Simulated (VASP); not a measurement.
Wanted: the native input for a VASP 6.6.1 run.

```
Task                   : single point
Functional             : PBE
Dispersion             : D3(BJ)
Potentials or basis    : VASP PAW PBE potentials, release 64 (Zr_sv, C, H, O)
Cutoff                 : 520 eV
k mesh                 : 3 × 3 × 1
Occupations            : fermi-dirac, width 0.05 eV
Spin                   : no spin polarisation
Dipole correction      : no
Further INCAR settings : LREAL = Auto; ALGO = Normal; EDIFF = 1e-07; NBANDS = 90
```

The structure of Zr12HCO lies in POSCAR:

```
Zr12HCO
1.0
    6.4600000000      0.0000000000      0.0000000000
    3.2300000000      5.5945240000      0.0000000000
    0.0000000000      0.0000000000     20.1453900000
Zr C H O
12 1 1 1
Direct
    0.0000000000      0.0000000000      0.0496391482
    0.5000000000      0.0000000000      0.0496391482
   -0.0000033962      0.5000067924      0.0496391482
    0.4999966038      0.5000067924      0.0496391482
   -0.1662319645      0.3286249197      0.1683660629
    0.3298112937      0.3330399512      0.1658890694
   -0.1714165016      0.8290249537      0.1649955647
    0.3272804378      0.8364607963      0.1643800393
   -0.0094698803      0.0009831042      0.2904585118
    0.5199861314      0.0294395019      0.2963556427
    0.0036297784      0.5108209385      0.2988475279
    0.5021260626      0.5263361101      0.2815036095
    0.5586662881      0.0918934301      0.3882327421
    0.6210547658      0.6041443383      0.3440588641
    0.5280480378      0.2904983516      0.4011885598
```

These files were run (other wordings do the same):

INCAR

```
ALGO     = Normal         # electronic algorithm
EDIFF    = 1E-7           # SCF threshold, eV
ENCUT    = 520            # plane-wave cutoff, eV
GGA      = PE             # functional
ISIF     = 2              # what is computed and relaxed
ISMEAR   = -1             # smearing method
IVDW     = 12             # dispersion correction
LASPH    = True           # aspherical terms in the spheres
LCHARG   = False          # write CHGCAR
LREAL    = Auto         
LWAVE    = False          # write WAVECAR
NBANDS   = 90             # bands
NELM     = 80             # most SCF steps
PREC     = Accurate       # precision mode
SIGMA    = 0.05           # smearing width, eV
```

KPOINTS

```
k-points
0
Gamma
  3 3 1
```

Potentials or basis: VASP PAW PBE potentials, release 64 (Zr_sv, C, H, O).

Launch:

```console
$ cat potpaw_PBE.64/Zr_sv/POTCAR potpaw_PBE.64/C/POTCAR potpaw_PBE.64/H/POTCAR potpaw_PBE.64/O/POTCAR > POTCAR
$ mpirun -np 1 vasp_std > vasp.out
```

It gave:

```json
{"Largest force": "4.718 eV/Å", "Band gap on the k mesh": "zero (an odd number of electrons rules out a gap without spin polarisation)", "Dispersion energy per atom": "-0.316 eV"}
```

Caveat: the k points lie up to 0.37 Å⁻¹ apart, too coarse for converged energies and pressures of a metal; there is no dipole correction, which matters where the two faces differ.

Run time: 12 min on 1 thread of AMD EPYC 9R45 96-Core Processor (Zen 5), with other jobs on the host, peak memory 0.79 GiB.
